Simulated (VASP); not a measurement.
Input of a VASP 6.6.1 run:

File INCAR:

```
SYSTEM = EuNi3
PREC = Accurate
ENCUT = 520
EDIFF = 1E-7
ISMEAR = 0
SIGMA = 0.05
LREAL = .False.
LASPH = .True.
NELM = 150
ALGO = Normal
ISIF = 2
LWAVE = .False.
LCHARG = .False.
ISPIN = 2
MAGMOM = 6.91 -0.26 -0.26 -0.26
LORBIT = 11
LMAXMIX = 6
GGA = PS
NBANDS = 36
```

Contents of KPOINTS:

```
regular mesh
0
Gamma
  8 8 8
  0 0 0
```

Contents of POSCAR:

```
EuNi3
1.0
    3.8196107562      0.0000000000      0.0000000000
    0.0000000000      3.8196107562      0.0000000000
    0.0000000000      0.0000000000      3.7814146486
Eu Ni
1 3
Direct
    0.0000000000      0.0000000000      0.0000000000
    0.0000000000      0.5000000000      0.5000000000
    0.5000000000      0.5000000000      0.0000000000
    0.5000000000      0.0000000000      0.5000000000
```

Potentials or basis: VASP PAW PBE potentials, release 64 (Eu, Ni).

Launch:

```bash
$ cat potpaw_PBE.64/Eu/POTCAR potpaw_PBE.64/Ni/POTCAR > POTCAR
$ mpirun -np 1 vasp_std > vasp.out
```

(1) What does it give for the pressure?

(2) Estimate the site moments.

(3) What does it give for the net moment?

Answers

(1) 1.6 GPa.

(2) Eu +6.26; Ni -0.22, -0.24 (each value once) μB.

(3) 5.85 μB per cell.

Caveat: the PAW data sets were made with another functional, which shifts forces and pressure a little.

Run time: the PBEsol single point behind this (4 atoms in its input) needed 7.2 min (wall time) on one MPI rank of AMD EPYC 9R45 (Zen 5). The host was shared with other jobs.
